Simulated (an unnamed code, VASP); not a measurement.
# SnSe2 in VASP and in the unnamed code

```
CELL_PARAMETERS angstrom
3.83519 0.00000 0.00000
-1.91760 3.32137 0.00000
0.00000 0.00000 30.06503
ATOMIC_POSITIONS crystal
Sn 0.00000 0.00000 0.29935
Se 0.33333 0.66667 0.35169
Se 0.66667 0.33333 0.24701
```

Alike in both runs: task single point; functional r2SCAN; k mesh 6 × 6 × 1; no spin polarisation.

```csv
,VASP,unnamed code
version,VASP 6.6.1,unnamed code
potentials or method,"VASP PAW PBE potentials, release 64 (Sn_d, Se)","plane waves, PAW"
plane-wave cutoff (eV),520,500
occupations,"gaussian, width 0.01 eV",fixed
valence electrons in the cell,26,46
```

```tsv
	VASP	unnamed code	unnamed code less VASP
gap on the k mesh at the Fermi level (eV)	1.14	1.14	-0.003
```

VASP's potentials were made for PBE, not for r2SCAN. VASP's potentials hold 26 valence electrons a cell and the unnamed code's 46, so a difference there can come from the potentials and not from the codes.

Cost of the runs:

- unnamed code: 64 s of wall time on 4 threads of an Arm Neoverse N1, started by `dft run input.yaml --threads 4 --pin off --max-ram 5529MiB --backend cpu --events-out ev --progress --plain --runs-dir out`.

Each time is that of a single run on a host shared with other jobs, which can slow it. A run may also have computed things that aren't shown. The unnamed code was a development build.
